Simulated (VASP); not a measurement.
Wanted: the native input for a VASP 6.6.1 run.

```yaml
Task: single point
Functional: PBE
Potentials_or_basis: VASP PAW PBE potentials, release 64 (B, Ru_pv)
Cutoff: 500 eV
k_mesh: 6 × 6 × 6
Occupations: gaussian, width 0.1 eV
Spin: no spin polarisation
Dipole_correction: no
Further_INCAR_settings: ALGO = Normal; EDIFF = 1e-06; NBANDS = 24
```

The structure of B5Ru lies in POSCAR:

```
B5Ru
1.0
    4.1132826100      0.0000000000      0.0000000000
   -2.0566413000      3.5622072300      0.0000000000
    0.0000000000      0.0000000000      3.3988133700
B Ru
5 1
Direct
    0.3333333300      0.6666666700      0.0000000000
    0.6666666700      0.3333333300      0.0000000000
    0.5000000000      0.0000000000      0.5000000000
    0.5000000000      0.5000000000      0.5000000000
    0.0000000000      0.5000000000      0.5000000000
    0.0000000000      0.0000000000      0.0000000000
```

The cell was generated, and may not be a known phase.

The input as run:

INCAR

```
SYSTEM = B5Ru
ALGO = Normal ; EDIFF = 1E-6
ENCUT = 500 ; GGA = PE
GGA_COMPAT = .FALSE. ; ISIF = 2
ISMEAR = 0 ; LASPH = .TRUE.
LCHARG = .FALSE. ; LREAL = .FALSE.
LWAVE = .FALSE. ; NBANDS = 24
NELM = 120 ; PREC = Accurate
SIGMA = 0.1
```

KPOINTS

```
k-points
0
G
  6 6 6
  0 0 0
```

Potentials or basis: VASP PAW PBE potentials, release 64 (B, Ru_pv).

Run with:

```bash
$ cat potpaw_PBE.64/B/POTCAR potpaw_PBE.64/Ru_pv/POTCAR > POTCAR
$ mpirun -np 1 vasp_std > vasp.out
```

Results of the run:

```
Pressure               : -27.6 GPa
Band gap on the k mesh : zero (an odd number of electrons rules out a gap without spin polarisation)
```

Caveat: the cell stands under tension; an odd number of electrons without spin polarisation forces a metal; a magnetic or distorted state may lie lower.

Wall time 34 s on 1 thread of Intel Xeon 8481C (shared host), peak memory 0.18 GiB.
